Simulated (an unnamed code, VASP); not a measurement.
**La in VASP and in the unnamed code**

POSCAR

```
La
1.0
    6.2098061478      0.0000000000      0.0000000000
   -3.1049030739      5.3778498765      0.0000000000
    0.0000000000      0.0000000000      3.7672843731
La
3
Direct
    1.0000000000      1.0000000000      0.0000000000
    0.3333333333      0.6666666667      0.5000000000
    0.6666666667      0.3333333333      0.5000000000
```

INCAR.step1

```
PREC = Accurate
ENCUT = 550
ISMEAR = -1
SIGMA = 0.1
LREAL = False
LASPH = True
NELM = 200
NBANDS = 24
GGA = PE
ALGO = Normal
EDIFF = 1E-5
LWAVE = True
LCHARG = False
GGA_COMPAT = False
LMAXMIX = 6
```

INCAR.step2

```
PREC = Accurate
ENCUT = 550
EDIFF = 1E-6
ISMEAR = -1
SIGMA = 0.1
LREAL = False
LASPH = True
NELM = 200
ALGO = Normal
ISIF = 2
LWAVE = False
LCHARG = False
METAGGA = R2SCAN
LMIXTAU = True
NBANDS = 24
ISTART = 1
GGA_COMPAT = False
LMAXMIX = 6
```

KPOINTS

```
regular mesh
0
Gamma
  7 7 10
```

Input for the unnamed code:

```yaml
crystal:
  lattice:
    - [6.2098061478, 0.0, 0.0]
    - [-3.1049030739, 5.3778498765, 0.0]
    - [0.0, 0.0, 3.7672843731]
  atoms:
    - { symbol: La, position: [1.0, 1.0, 0.0] }
    - { symbol: La, position: [0.3333333333, 0.6666666667, 0.5] }
    - { symbol: La, position: [0.6666666667, 0.3333333333, 0.5] }
hamiltonian:
  xc: r2scan
  pseudopotentials:
    kind: paw
    paw:
      La: "pseudopotentials/La.paw"
basis:
  ecutwfc: 500
  fft_grid_basis: typed
kpoints:
  mp_grid: { grid: [7, 7, 10], shift: [0, 0, 0] }
magnetization:
  spin_polarized: false
scf:
  occupations: { method: fermi_dirac, width: 0.1 }
  lower_state_search: "off"
output:
  stress: true
  write_density: true
  write_potential: true
  elf: true
  volumetric_format: npy
```

Alike in both runs: task single point; functional r2SCAN; k mesh 7 × 7 × 10; occupations fermi-dirac, width 0.1 eV; no spin polarisation.

```csv
,VASP,unnamed code
version,VASP 6.6.1,unnamed code
potentials or method,"VASP PAW PBE potentials, release 64 (La)","plane waves (500 eV) with PAW, scalar-relativistic"
plane-wave cutoff (eV),550,500
valence electrons in the cell,33,33
```

|  | VASP | unnamed code | unnamed code less VASP |
| --- | --- | --- | --- |
| pressure (GPa) | -2.5 | -2.5 | -0.03 |
| traceless stress, the component that is largest in VASP (GPa) | 0.27 | 0.27 | +0.004 |

VASP's potentials were made for PBE, not for r2SCAN.

Neither program's run includes spin-orbit coupling.

Time and hardware:

- unnamed code: 37 s of wall time on 1 thread of an Intel Xeon Platinum 8259CL (Skylake/Cascade Lake), started by `dft run input.yaml --threads 1 --pin off --max-ram 3584MiB --backend cpu --events-out ev --progress --plain --runs-dir out`.

Each run was timed once on a shared host, so it is rough. A time includes anything else that the run computed. The unnamed code was a development build. These times show the scale of the cost.
